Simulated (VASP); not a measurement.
# WSe2 (P2_1/m) in VASP: single point with PBEsol

Aim: the single point of WSe2 with PBEsol.

All numbers are computed with VASP 6.6.1; they aren't measurements. Logs are shortened: lines on timing, memory, paths and dates and some standing lists are left out, and cuts for length are marked.

### 1 The cell of the first run

It takes space group P2_1/m (No. 11, monoclinic). The conventional cell has a = 3.271 Å, b = 13.221 Å, c = 3.271 Å, α = 90.00°, β = 120.00°, γ = 90.00°. Within 3.3 Å of W (site symmetry m) lie 6 Se at 2.52 Å and 6 W at 3.27 Å. Within 3.4 Å of Se (site symmetry 1) lie 3 W at 2.52 Å and 7 Se at 3.27 to 3.35 Å.

### 2 Single point, PBEsol (atoms displaced along a vibrational mode)

INCAR

```
SYSTEM = WSe2
PREC = Accurate ; ENCUT = 520
EDIFF = 1E-6 ; ISMEAR = 0
SIGMA = 0.05 ; LREAL = .False.
LASPH = .True. ; NELM = 60
ALGO = Normal ; ISIF = 2
LWAVE = .False. ; LCHARG = .False.
GGA = PS ; NBANDS = 35
```

KPOINTS

```
Automatic mesh
0
Gamma
  12 12 2
  0 0 0
```

POSCAR

```
WSe2
1.0
    3.2711504299      0.0000000000      0.0000000000
   -1.6355752149      2.8328993719      0.0000000000
    0.0000000000      0.0000000000     13.2206659015
W Se
2 4
Direct
    0.2651398891      0.6167456008      0.2500000000
    0.7348601109      0.3832543992      0.7500000000
    0.4013873664      0.7164856765      0.6233861490
    0.5986126336      0.2835143235      0.1233861490
    0.4013873664      0.7164856765      0.8766138510
    0.5986126336      0.2835143235      0.3766138510
```

Potentials or basis: VASP PAW PBE potentials, release 64 (W_sv, Se).

Launch:

```console
$ cat potpaw_PBE.64/W_sv/POTCAR potpaw_PBE.64/Se/POTCAR > POTCAR
$ mpirun -np 1 vasp_std > vasp.out
```

OUTCAR:

```text
SYSTEM = WSe2
   PREC = Accurate
   ENCUT = 520
   EDIFF = 1E-6
   ISMEAR = 0
   LREAL = .False.
   LASPH = .True.
   NELM = 60
   ISIF = 2
   GGA = PS

 ion  position               nearest neighbor table
   1  0.265  0.617  0.250-   4 2.52   6 2.52   4 2.52   6 2.52   4 2.52   6 2.52
   2  0.735  0.383  0.750-   3 2.52   5 2.52   3 2.52   5 2.52   3 2.52   5 2.52
   3  0.401  0.716  0.623-   2 2.52   2 2.52   2 2.52
   4  0.599  0.284  0.123-   1 2.52   1 2.52   1 2.52
   5  0.401  0.716  0.877-   2 2.52   2 2.52   2 2.52
   6  0.599  0.284  0.377-   1 2.52   1 2.52   1 2.52

  LATTYP: Found a hexagonal cell.
 ALAT       =     3.2711504299
 C/A-ratio  =     4.0415952078

  Lattice vectors:

 A1 = (   3.2711504299,   0.0000000000,   0.0000000000)
 A2 = (  -1.6355752149,   2.8328993719,   0.0000000000)
 A3 = (   0.0000000000,   0.0000000000,  13.2206659015)

Analysis of symmetry for initial positions (statically):
=====================================================================
 Subroutine PRICEL returns:
 Original cell was already a primitive cell.

 Routine SETGRP: Setting up the symmetry group for a
 hexagonal supercell.

 Subroutine GETGRP returns: Found  4 space group operations
 (whereof  2 operations were pure point group operations)
 out of a pool of 24 trial point group operations.

The static configuration has the point symmetry S_2 .
 The point group associated with its full space group is C_2h.

Analysis of symmetry for dynamics (positions and initial velocities):
=====================================================================
 Subroutine PRICEL returns:
 Original cell was already a primitive cell.

 Routine SETGRP: Setting up the symmetry group for a
 hexagonal supercell.

 Subroutine GETGRP returns: Found  4 space group operations
 (whereof  2 operations were pure point group operations)
 out of a pool of 24 trial point group operations.

The dynamic configuration has the point symmetry S_2 .
 The point group associated with its full space group is C_2h.

 Subroutine INISYM returns: Found  4 space group operations
 (whereof  2 operations are pure point group operations),
 and found     1 'primitive' translations

----------------------------------------------------------------------------------------

                                     Primitive cell

  volume of cell :     122.5138

  direct lattice vectors                    reciprocal lattice vectors
     3.271150430  0.000000000  0.000000000     0.305702847  0.176497621  0.000000000
    -1.635575215  2.832899372  0.000000000     0.000000000  0.352995242  0.000000000
     0.000000000  0.000000000 13.220665902     0.000000000  0.000000000  0.075639155

  length of vectors
     3.271150430  3.271150430 13.220665902     0.352995242  0.352995242  0.075639155

  position of ions in fractional coordinates (direct lattice)
     0.265139889  0.616745601  0.250000000
     0.734860111  0.383254399  0.750000000
     0.401387366  0.716485676  0.623386149
     0.598612634  0.283514324  0.123386149
     0.401387366  0.716485676  0.876613851
     0.598612634  0.283514324  0.376613851

  ion indices of the primitive-cell ions
   primitive index   ion index
                 1           1
                 2           2
                 3           3
                 4           4
                 5           5
                 6           6

----------------------------------------------------------------------------------------

 KPOINTS: Automatic mesh

Automatic generation of k-mesh.
 Grid dimensions read from file:
 generate k-points for:   12   12    2

 Generating k-lattice:

  Cartesian coordinates                     Fractional coordinates (reciprocal lattice)
     0.025475237  0.014708135  0.000000000     0.083333333  0.000000000  0.000000000
     0.000000000  0.029416270  0.000000000     0.000000000  0.083333333  0.000000000
     0.000000000  0.000000000  0.037819578     0.000000000  0.000000000  0.500000000

  Length of vectors
     0.029416270  0.029416270  0.037819578

  Shift w.r.t. Gamma in fractional coordinates (k-lattice)
     0.000000000  0.000000000  0.000000000

 Subroutine IBZKPT returns following result:
 ===========================================

 Found    148 irreducible k-points:

 Following reciprocal coordinates:
            Coordinates               Weight
  0.000000  0.000000  0.000000      1.000000
  0.083333  0.000000  0.000000      2.000000
  0.000000  0.083333  0.000000      2.000000
 -0.083333  0.083333  0.000000      2.000000
  0.166667 -0.000000  0.000000      2.000000
  0.000000  0.166667  0.000000      2.000000
[... 16 lines left out ...]
  0.166667  0.083333  0.000000      2.000000
 -0.083333  0.250000  0.000000      2.000000
 [... further k-points ...]
   k-points           NKPTS =    148   k-points in BZ     NKDIM =    148   number of bands    NBANDS=     35
   number of dos      NEDOS =    301   number of ions     NIONS =      6
   total plane-waves  NPLWV =  56448
   dimension x,y,z NGX =    24 NGY =   24 NGZ =   98
   dimension x,y,z NGXF=    48 NGYF=   48 NGZF=  196
   ions per type =               2   4
   NGX,Y,Z   is equivalent  to a cutoff of  12.20, 12.20, 12.32 a.u.
   NGXF,Y,Z  is equivalent  to a cutoff of  24.39, 24.39, 24.65 a.u.
 SYSTEM =  WSe2
   PREC   = accura    normal or accurate (medium, high low for compatibility)
   ISTART =      0    job   : 0-new  1-cont  2-samecut
   ICHARG =      2    charge: 1-file 2-atom 10-const
   ISPIN  =      1    spin polarized calculation?
   LNONCOLLINEAR =      F non collinear calculations
   LSORBIT =      F    spin-orbit coupling
   LASPH  =      T    aspherical Exc in radial PAW
   ENCUT  =  520.0 eV  38.22 Ry    6.18 a.u.   6.08  6.08 24.58*2*pi/ulx,y,z
   NELM   =     60;   NELMIN=  2; NELMDL= -5     # of ELM steps
   EDIFF  = 0.1E-05   stopping-criterion for ELM
   LREAL  =      F    real-space projection
   EDIFFG = 0.1E-04   stopping-criterion for IOM
   NSW    =      0    number of steps for IOM
   IBRION =     -1    ionic relax: 0-MD 1-quasi-New 2-CG
   NFREE  =      0    steps in history (QN), initial steepest desc. (CG)
   ISIF   =      2    stress and relaxation
   ISYM   =      2    0-nonsym 1-usesym 2-fastsym
   POTIM  = 0.5000    time-step for ionic-motion
   TEBEG  =    0.0;   TEEND  =   0.0 temperature during run
   PSTRESS=    0.0 pullay stress
   NELECT =      52.0000    total number of electrons
   NUPDOWN=      -1.0000    fix difference up-down
   EMIN   =  10.00;   EMAX   =-10.00  energy-range for DOS
   EFERMI =   0.00;   METHOD = LEGACY
   ISMEAR =     0;   SIGMA  =   0.05  broadening in eV -4-tet -1-fermi 0-gaus
   EFERMI_NEDOS =   21; number of points for ismear=-14 and -15
   IALGO  =     38    algorithm
   IMIX   =      4    mixing-type and parameters
     AMIX     =   0.40;   BMIX     =  1.00
     AMIX_MAG =   1.60;   BMIX_MAG =  1.00
  volume/ion in A,a.u.               =      20.42       137.79
  Fermi-wavevector in a.u.,A,eV,Ry     =   1.230309  2.324947 20.594605  1.513661
  Thomas-Fermi vector in A             =   2.365163
   LORBIT       =      0    0 simple, 1 ext, 2 COOP (PROOUT), +10 PAW based schemes
   GGA     = PS    functional components
   LHFCALC =     F    Hartree Fock is set to
   AEXX    =    0.0000 exact exchange contribution
   IVDW    =     0    specifies the selected vdW correction
   LEPSILON=     F    determine dielectric tensor
   LRPA    =     F    only Hartree local field effects (RPA)
 non-spin polarized calculation
 Gauss-broadening in eV      SIGMA  =   0.05
  energy-cutoff  :      520.00
  volume of cell :      122.51
 maximum number of plane-waves:      3354
   NGX = 13   NGY = 13   NGZ = 49

 number of electron      52.0000000 magnetization

 Free energy of the ion-electron system (eV)
  ---------------------------------------------------
  ext. energy  EPLUGINS =         0.00000000
  ---------------------------------------------------
  free energy    TOTEN  =       -46.53473933 eV

  energy without entropy =      -46.53473933  energy(sigma->0) =      -46.53473933

 E-fermi :   6.4105     XC(G=0): -10.8322

 val. band max:        5.9624509475   @ k =   0.0000   0.0000   0.0000
 cond. band min:       6.9900690181   @ k =  -0.3333   0.1667   0.0000
 fundamental gap:      1.0276180706
 Fermi energy:         6.4104948465

 k-point     1 :       0.0000    0.0000    0.0000
  band No.  band energies     occupation
      1     -68.2171      2.00000
      2     -68.2170      2.00000
      3     -32.4829      2.00000
      4     -32.4829      2.00000
      5     -32.3326      2.00000
      6     -32.3326      2.00000
[... 27 lines left out ...]
     34       9.0787      0.00000
     35      10.5202      0.00000

 k-point     2 :       0.0833    0.0000    0.0000
  band No.  band energies     occupation
      1     -68.2163      2.00000
      2     -68.2163      2.00000
      3     -32.4796      2.00000
      4     -32.4796      2.00000
      5     -32.3495      2.00000
      6     -32.3495      2.00000
[... 27 lines left out ...]
     34       9.0261      0.00000
     35      11.1500      0.00000

 k-point     3 :       0.0000    0.0833    0.0000
  band No.  band energies     occupation
      1     -68.2163      2.00000
      2     -68.2163      2.00000
      3     -32.4796      2.00000
      4     -32.4796      2.00000
      5     -32.3496      2.00000
      6     -32.3496      2.00000
[... 27 lines left out ...]
     34       8.9912      0.00000
     35      11.1628      0.00000
[... 723 lines left out ...]
 k-point    23 :       0.1667    0.0833    0.0000
  band No.  band energies     occupation
      1     -68.2125      2.00000
      2     -68.2125      2.00000
      3     -32.4630      2.00000
      4     -32.4630      2.00000
      5     -32.4325      2.00000
      6     -32.4325      2.00000
[... 27 lines left out ...]
     34       9.9008      0.00000
     35      12.5143      0.00000

 k-point    24 :      -0.0833    0.2500    0.0000
  band No.  band energies     occupation
      1     -68.2125      2.00000
      2     -68.2125      2.00000
      3     -32.4630      2.00000
      4     -32.4630      2.00000
      5     -32.4325      2.00000
      6     -32.4325      2.00000
[... 27 lines left out ...]
     34       9.8634      0.00000
     35      12.6169      0.00000

 [... further k-points ...]

------------------------ aborting loop because EDIFF is reached ----------------------------------------

  FORCE on cell =-STRESS in cart. coord.  units (eV):
  Direction    XX          YY          ZZ          XY          YZ          ZX
  --------------------------------------------------------------------------------------
  -------------------------------------------------------------------------------------
  Total        0.2982354      0.3462009      0.5839853     -0.0448905      0.0000000      0.0000000
  in kB        3.9001808      4.5274509      7.6370833     -0.5870571      0.0000000      0.0000000
  external PRESSURE =       5.3549050 kB  Pullay stress =       0.0000000 kB

 VOLUME and BASIS-vectors are now :
 -----------------------------------------------------------------------------
  energy-cutoff  :      520.00
  volume of cell :      122.51
      direct lattice vectors                 reciprocal lattice vectors
     3.271150430  0.000000000  0.000000000     0.305702847  0.176497621  0.000000000
    -1.635575215  2.832899372  0.000000000     0.000000000  0.352995242  0.000000000
     0.000000000  0.000000000 13.220665902     0.000000000  0.000000000  0.075639155

 POSITION                                       TOTAL-FORCE (eV/Angst)
 -----------------------------------------------------------------------------------
     -0.14142      1.74718      3.30517         0.026605      0.033310     -0.000000
      1.77700      1.08572      9.91550        -0.026605     -0.033310     -0.000000
      0.14113      2.02973      8.24158        -0.005904     -0.014120     -0.046973
      1.49444      0.80317      1.63125         0.005904      0.014120     -0.046973
      0.14113      2.02973     11.58942        -0.005904     -0.014120      0.046973
      1.49444      0.80317      4.97909         0.005904      0.014120      0.046973
 -----------------------------------------------------------------------------------
    total drift:                               -0.000000      0.000000     -0.000000

  FREE ENERGIE OF THE ION-ELECTRON SYSTEM (eV)
  ---------------------------------------------------
  free  energy   TOTEN  =       -46.5347393322 eV

  energy  without entropy=      -46.5347393322  energy(sigma->0) =      -46.53473933
```

Wall time 12 min (1 thread of Intel Xeon 8259CL, shared host); peak memory 0.6 GiB.

Results:

```yaml
Free_energy: -46.5347 eV
Pressure: 0.5 GPa
Largest_force: 0.049 eV/Å
Band_gap_on_the_k_mesh: 1.03 eV (least direct gap 1.60 eV)
```

Forces on the atoms (eV/Å):
```
W    0.027  0.033  0.000
W   -0.027 -0.033  0.000
Se  -0.006 -0.014 -0.047
Se   0.006  0.014 -0.047
Se  -0.006 -0.014  0.047
Se   0.006  0.014  0.047
```

Levels at points of the mesh, in eV from the valence-band top:
```csv
k point,band 24,band 25,band 26,band 27,band 28,band 29
"(0.00, 0.00, 0.00)",-1.19,-1.10,0.00,2.75,2.79,2.84
"(0.50, 0.00, 0.00)",-1.22,-1.20,-1.00,2.27,2.30,2.32
"(0.00, 0.50, 0.00)",-1.21,-1.13,-1.01,2.27,2.30,2.49
"(0.50, 0.50, 0.00)",-1.26,-1.14,-1.02,2.28,2.30,2.45
"(0.00, 0.00, 0.50)",-1.41,-0.24,-0.24,2.77,2.77,2.81
"(0.50, 0.00, 0.50)",-1.28,-1.10,-1.10,2.29,2.29,2.58
"(0.00, 0.50, 0.50)",-1.25,-1.10,-1.10,2.29,2.29,2.61
"(0.50, 0.50, 0.50)",-1.28,-1.10,-1.10,2.29,2.29,2.62
```

Caveat: the cell differs from its parent crystal (atoms displaced along a vibrational mode); the PAW data sets were made with another functional, which shifts forces and pressure a little; spin-orbit coupling is left out, which moves the levels of the heavy elements; this functional lacks dispersion, which binds layers or chains, so the pressure and a relaxed spacing across them are unreliable.
